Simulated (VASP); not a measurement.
# CoBr3 (Pm-3m) in VASP: single point with PBE+U

Aim: the single point of CoBr3 with PBE+U.

All numbers are computed with VASP 6.6.1; they aren't measurements. Logs are shortened: lines on timing, memory, paths and dates and some standing lists are left out, and cuts for length are marked.

## (1) The cell of the first run

Symmetry: Pm-3m, No. 221, cubic system. The conventional cell has a = 5.119 Å, b = 5.119 Å, c = 5.119 Å, α = 90.00°, β = 90.00°, γ = 90.00°. Within 3.4 Å of Co (site symmetry m-3m) lie 6 Br at 2.56 Å. Within 3.4 Å of Br (site symmetry 4/mmm) lie 2 Co at 2.56 Å.

## (2) Single point, PBE+U, collinear spin, ferromagnetic start

POSCAR reads:

```
CoBr3
1.0
    5.1187898058      0.0000000000      0.0000000000
    0.0000000000      5.1187898058      0.0000000000
    0.0000000000      0.0000000000      5.1187898058
Co Br
1 3
Direct
    0.0000000000      0.0000000000      0.0000000000
    0.5000000000      0.0000000000      0.0000000000
    0.0000000000      0.0000000000      0.5000000000
    0.0000000000      0.5000000000      0.0000000000
```

INCAR.step1 reads:

```
ALGO     = Normal         # electronic algorithm
EDIFF    = 1E-7           # SCF threshold, eV
ENCUT    = 520            # plane-wave cutoff, eV
GGA      = PE             # functional
ISIF     = 2              # what is computed and relaxed
ISMEAR   = 0              # smearing method
ISPIN    = 2              # spin polarisation
LASPH    = True           # aspherical terms in the spheres
LCHARG   = True           # write CHGCAR
LDAU     = True           # DFT+U
LDAUJ    = 0 0          
LDAUL    = 2 -1           # shell
LDAUPRINT= 1            
LDAUTYPE = 2            
LDAUU    = 3.3 0          # U, eV
LMAXMIX  = 4              # l up to which the mixer works
LREAL    = False          # projectors in reciprocal space
LWAVE    = False          # write WAVECAR
MAGMOM   = 2.78 0 0 0     # initial moments
NBANDS   = 27             # bands
NELM     = 150            # most SCF steps
PREC     = Accurate       # precision mode
SIGMA    = 0.05           # smearing width, eV
```

KPOINTS.step1 reads:

```
k-points
0
Gamma
  6 6 6
```

INCAR.step2 reads:

```
ALGO     = Normal         # electronic algorithm
EDIFF    = 1E-7           # SCF threshold, eV
ENCUT    = 520            # plane-wave cutoff, eV
GGA      = PE             # functional
ICHARG   = 11             # starting density
ISIF     = 2              # what is computed and relaxed
ISMEAR   = -5             # smearing method
ISPIN    = 2              # spin polarisation
LASPH    = True           # aspherical terms in the spheres
LCHARG   = False          # write CHGCAR
LDAU     = True           # DFT+U
LDAUJ    = 0 0          
LDAUL    = 2 -1           # shell
LDAUPRINT= 1            
LDAUTYPE = 2            
LDAUU    = 3.3 0          # U, eV
LMAXMIX  = 4              # l up to which the mixer works
LORBIT   = 11             # projections on sites
LREAL    = False          # projectors in reciprocal space
LWAVE    = False          # write WAVECAR
MAGMOM   = 2.78 0 0 0     # initial moments
NBANDS   = 27             # bands
NEDOS    = 2001           # points of the DOS
NELM     = 150            # most SCF steps
PREC     = Accurate       # precision mode
SIGMA    = 0.05           # smearing width, eV
```

KPOINTS.step2 reads:

```
k-points
0
Gamma
  9 9 9
```

Potentials or basis: VASP PAW PBE potentials, release 64 (Co, Br).

Launch:

```
$ cat potpaw_PBE.64/Co/POTCAR potpaw_PBE.64/Br/POTCAR > POTCAR
$ cp INCAR.step1 INCAR
$ cp KPOINTS.step1 KPOINTS
$ mpirun -np 1 vasp_std > vasp.out
$ cp INCAR.step2 INCAR
$ cp KPOINTS.step2 KPOINTS
$ mpirun -np 1 vasp_std > vasp.out
```

OUTCAR:

```text
EDIFF = 1E-7
   ENCUT = 520
   GGA = PE
   ICHARG = 11
   ISIF = 2
   ISMEAR = -5
   ISPIN = 2
   LASPH = True
   LORBIT = 11
   LREAL = False
   NELM = 150
   PREC = Accurate

 ion  position               nearest neighbor table
   1  0.000  0.000  0.000-   2 2.56   3 2.56   4 2.56   3 2.56   4 2.56   2 2.56
   2  0.500  0.000  0.000-   1 2.56   1 2.56
   3  0.000  0.000  0.500-   1 2.56   1 2.56
   4  0.000  0.500  0.000-   1 2.56   1 2.56

  LATTYP: Found a simple cubic cell.
 ALAT       =     5.1187898058

  Lattice vectors:

 A1 = (   5.1187898058,   0.0000000000,   0.0000000000)
 A2 = (   0.0000000000,   5.1187898058,   0.0000000000)
 A3 = (   0.0000000000,   0.0000000000,   5.1187898058)

Analysis of symmetry for initial positions (statically):
=====================================================================
 Subroutine PRICEL returns:
 Original cell was already a primitive cell.

 Routine SETGRP: Setting up the symmetry group for a
 simple cubic supercell.

 Subroutine GETGRP returns: Found 48 space group operations
 (whereof 48 operations were pure point group operations)
 out of a pool of 48 trial point group operations.

The static configuration has the point symmetry O_h .

Analysis of symmetry for dynamics (positions and initial velocities):
=====================================================================
 Subroutine PRICEL returns:
 Original cell was already a primitive cell.

 Routine SETGRP: Setting up the symmetry group for a
 simple cubic supercell.

 Subroutine GETGRP returns: Found 48 space group operations
 (whereof 48 operations were pure point group operations)
 out of a pool of 48 trial point group operations.

The dynamic configuration has the point symmetry O_h .

Analysis of structural, dynamic, and magnetic symmetry:
=====================================================================
 Subroutine PRICEL returns:
 Original cell was already a primitive cell.

 Routine SETGRP: Setting up the symmetry group for a
 simple cubic supercell.

 Subroutine GETGRP returns: Found 48 space group operations
 (whereof 48 operations were pure point group operations)
 out of a pool of 48 trial point group operations.

The overall configuration has the point symmetry O_h .

 Subroutine INISYM returns: Found 48 space group operations
 (whereof 48 operations are pure point group operations),
 and found     1 'primitive' translations

----------------------------------------------------------------------------------------

                                     Primitive cell

  volume of cell :     134.1226

  direct lattice vectors                    reciprocal lattice vectors
     5.118789806  0.000000000  0.000000000     0.195358676  0.000000000  0.000000000
     0.000000000  5.118789806  0.000000000     0.000000000  0.195358676  0.000000000
     0.000000000  0.000000000  5.118789806     0.000000000  0.000000000  0.195358676

  length of vectors
     5.118789806  5.118789806  5.118789806     0.195358676  0.195358676  0.195358676

  position of ions in fractional coordinates (direct lattice)
     0.000000000  0.000000000  0.000000000
     0.500000000  0.000000000  0.000000000
     0.000000000  0.000000000  0.500000000
     0.000000000  0.500000000  0.000000000

  ion indices of the primitive-cell ions
   primitive index   ion index
                 1           1
                 2           2
                 3           3
                 4           4

[... 80 lines left out ...]
   ISYM   =      2    0-nonsym 1-usesym 2-fastsym
   POTIM  = 0.5000    time-step for ionic-motion
   TEBEG  =    0.0;   TEEND  =   0.0 temperature during run
   PSTRESS=    0.0 pullay stress
   NELECT =      30.0000    total number of electrons
   NUPDOWN=      -1.0000    fix difference up-down
   EMIN   =  10.00;   EMAX   =-10.00  energy-range for DOS
   EFERMI =   0.00;   METHOD = LEGACY
   ISMEAR =    -5;   SIGMA  =   0.05  broadening in eV -4-tet -1-fermi 0-gaus
   EFERMI_NEDOS =   21; number of points for ismear=-14 and -15
   IALGO  =     38    algorithm
   IMIX   =      4    mixing-type and parameters
     AMIX     =   0.40;   BMIX     =  1.00
     AMIX_MAG =   1.60;   BMIX_MAG =  1.00
  volume/ion in A,a.u.               =      33.53       226.28
  Fermi-wavevector in a.u.,A,eV,Ry     =   0.993759  1.877933 13.436541  0.987558
  Thomas-Fermi vector in A             =   2.125664
   LORBIT       =     11    0 simple, 1 ext, 2 COOP (PROOUT), +10 PAW based schemes
 LDA+U is selected, type is set to LDAUTYPE =  2
   angular momentum for each species LDAUL =     2   -1
   U (eV)           for each species LDAUU =   3.3  0.0
   J (eV)           for each species LDAUJ =   0.0  0.0
   GGA     = PE    functional components
   LHFCALC =     F    Hartree Fock is set to
   AEXX    =    0.0000 exact exchange contribution
   IVDW    =     0    specifies the selected vdW correction
   LEPSILON=     F    determine dielectric tensor
   LRPA    =     F    only Hartree local field effects (RPA)
 spin polarized calculation
 Fermi weights with tetrahedron method with Bloechl corrections
  energy-cutoff  :      520.00
  volume of cell :      134.12
 maximum number of plane-waves:      3695
 NGX is ok and might be reduce to    40

atom =   1  type =  1  l = 2

 onsite density matrix

spin component  1

  0.9579 -0.0000  0.0000 -0.0000 -0.0000
 -0.0000  0.9579  0.0000 -0.0000 -0.0000
  0.0000  0.0000  0.9037 -0.0000  0.0000
 -0.0000 -0.0000 -0.0000  0.9579  0.0000
 -0.0000 -0.0000  0.0000  0.0000  0.9037

spin component  2

  0.7668  0.0000 -0.0000  0.0000  0.0000
  0.0000  0.7668 -0.0000 -0.0000 -0.0000
 -0.0000 -0.0000  0.1164  0.0000 -0.0000
  0.0000 -0.0000  0.0000  0.7668 -0.0000
  0.0000 -0.0000 -0.0000 -0.0000  0.1164

 occupancies and eigenvectors

  o =  0.1164  v =  0.0000  0.0000  0.0000  0.0000  0.0000  0.0000  0.0000  1.0000  0.0000  0.0000      0.0000  0.0000  0.0000  0.0000  0.0000  0.0000  0.0000  0.0000  0.0000  0.0000
  o =  0.1164  v =  0.0000  0.0000  0.0000  0.0000  0.0000  0.0000 -0.0000  0.0000 -0.0000 -1.0000      0.0000  0.0000  0.0000  0.0000  0.0000  0.0000  0.0000  0.0000  0.0000  0.0000
  o =  0.7668  v =  0.0000  0.0000  0.0000  0.0000  0.0000  1.0000  0.0000  0.0000  0.0000  0.0000      0.0000  0.0000  0.0000  0.0000  0.0000  0.0000  0.0000  0.0000  0.0000  0.0000
  o =  0.7668  v =  0.0000  0.0000  0.0000  0.0000  0.0000  0.0000  0.0579  0.0000 -0.9983 -0.0000      0.0000  0.0000  0.0000  0.0000  0.0000  0.0000  0.0000  0.0000  0.0000  0.0000
  o =  0.7668  v =  0.0000  0.0000  0.0000  0.0000  0.0000  0.0000  0.9983 -0.0000  0.0579 -0.0000      0.0000  0.0000  0.0000  0.0000  0.0000  0.0000  0.0000  0.0000  0.0000  0.0000
  o =  0.9037  v =  0.0000 -0.0000  1.0000 -0.0000 -0.0000  0.0000  0.0000  0.0000  0.0000  0.0000      0.0000  0.0000  0.0000  0.0000  0.0000  0.0000  0.0000  0.0000  0.0000  0.0000
  o =  0.9037  v =  0.0000 -0.0000 -0.0000 -0.0000 -1.0000  0.0000  0.0000  0.0000  0.0000  0.0000      0.0000  0.0000  0.0000  0.0000  0.0000  0.0000  0.0000  0.0000  0.0000  0.0000
  o =  0.9579  v =  1.0000  0.0000  0.0000  0.0000  0.0000  0.0000  0.0000  0.0000  0.0000  0.0000      0.0000  0.0000  0.0000  0.0000  0.0000  0.0000  0.0000  0.0000  0.0000  0.0000
  o =  0.9579  v =  0.0000 -0.0745  0.0000  0.9972 -0.0000  0.0000  0.0000  0.0000  0.0000  0.0000      0.0000  0.0000  0.0000  0.0000  0.0000  0.0000  0.0000  0.0000  0.0000  0.0000
  o =  0.9579  v =  0.0000 -0.9972 -0.0000 -0.0745  0.0000  0.0000  0.0000  0.0000  0.0000  0.0000      0.0000  0.0000  0.0000  0.0000  0.0000  0.0000  0.0000  0.0000  0.0000  0.0000

 number of electron      30.0000016 magnetization       2.5938397

 Free energy of the ion-electron system (eV)
  ---------------------------------------------------
  ext. energy  EPLUGINS =         0.00000000
  ---------------------------------------------------
  free energy    TOTEN  =        -9.84071658 eV

  energy without entropy =       -9.84071658  energy(sigma->0) =       -9.84071658

 E-fermi :  -0.7522     XC(G=0):  -7.5352

 val. band max:       -0.7443178818   @ k =   0.4444   0.3333   0.0000
 cond. band min:      -0.7641401509   @ k =   0.3333   0.3333   0.1111
 fundamental gap:     -0.0198222691
 Fermi energy:        -0.7522107946

 spin component 1

 k-point     1 :       0.0000    0.0000    0.0000
  band No.  band energies     occupation
      1     -15.0481      1.00000
      2     -14.1836      1.00000
      3     -14.1836      1.00000
      4      -4.0798      1.00000
      5      -4.0798      1.00000
      6      -4.0798      1.00000
[... 1433 lines left out ...]
     26      10.3165      0.00000
     27      10.5358      0.00000

 [... further k-points ...]

------------------------ aborting loop because EDIFF is reached ----------------------------------------

  FORCE on cell =-STRESS in cart. coord.  units (eV):
  Direction    XX          YY          ZZ          XY          YZ          ZX
  --------------------------------------------------------------------------------------
  -------------------------------------------------------------------------------------
  Total       -1.5356170     -1.5356170     -1.5356170     -0.0000000     -0.0000000      0.0000000
  in kB      -18.3438973    -18.3438973    -18.3438973     -0.0000000     -0.0000000      0.0000000
  external PRESSURE =     -18.3438973 kB  Pullay stress =       0.0000000 kB

 VOLUME and BASIS-vectors are now :
 -----------------------------------------------------------------------------
  energy-cutoff  :      520.00
  volume of cell :      134.12
      direct lattice vectors                 reciprocal lattice vectors
     5.118789806  0.000000000  0.000000000     0.195358676  0.000000000  0.000000000
     0.000000000  5.118789806  0.000000000     0.000000000  0.195358676  0.000000000
     0.000000000  0.000000000  5.118789806     0.000000000  0.000000000  0.195358676

 POSITION                                       TOTAL-FORCE (eV/Angst)
 -----------------------------------------------------------------------------------
      0.00000      0.00000      0.00000         0.000000      0.000000      0.000000
      2.55939      0.00000      0.00000         0.000000      0.000000      0.000000
      0.00000      0.00000      2.55939         0.000000      0.000000      0.000000
      0.00000      2.55939      0.00000         0.000000      0.000000      0.000000
 -----------------------------------------------------------------------------------
    total drift:                                0.000000      0.000000     -0.000000

  FREE ENERGIE OF THE ION-ELECTRON SYSTEM (eV)
  ---------------------------------------------------
  free  energy   TOTEN  =        -9.8407165821 eV

  energy  without entropy=       -9.8407165821  energy(sigma->0) =       -9.84071658

 total charge

# of ion       s       p       d       tot
------------------------------------------
    1        0.286   0.283   7.179   7.749
    2        1.618   3.166   0.015   4.799
    3        1.618   3.166   0.015   4.799
    4        1.618   3.166   0.015   4.799
--------------------------------------------------
tot          5.141   9.782   7.223  22.146

 magnetization (x)

# of ion       s       p       d       tot
------------------------------------------
    1        0.026   0.017   2.185   2.228
    2        0.008   0.121   0.002   0.132
    3        0.008   0.121   0.002   0.132
    4        0.008   0.121   0.002   0.132
--------------------------------------------------
tot          0.052   0.380   2.192   2.623
```

Wall time 14 min (1 thread of Intel Xeon 8259CL, shared host); peak memory 0.39 GiB.

Results:

* Net moment: 2.59 μB per cell
* Site moments: Co +2.23; Br +0.13 μB
* Valence electrons inside the program's atomic spheres: Co 7.75; Br 4.80

Eigenvalues of the final occupation matrices:
```csv
site,spin,trace,eigenvalues
site 1 d,1,4.68,0.90 0.90 0.96 0.96 0.96
site 1 d,2,2.53,0.12 0.12 0.77 0.77 0.77
```

The state reached can hang on the start; a lower one may exist.
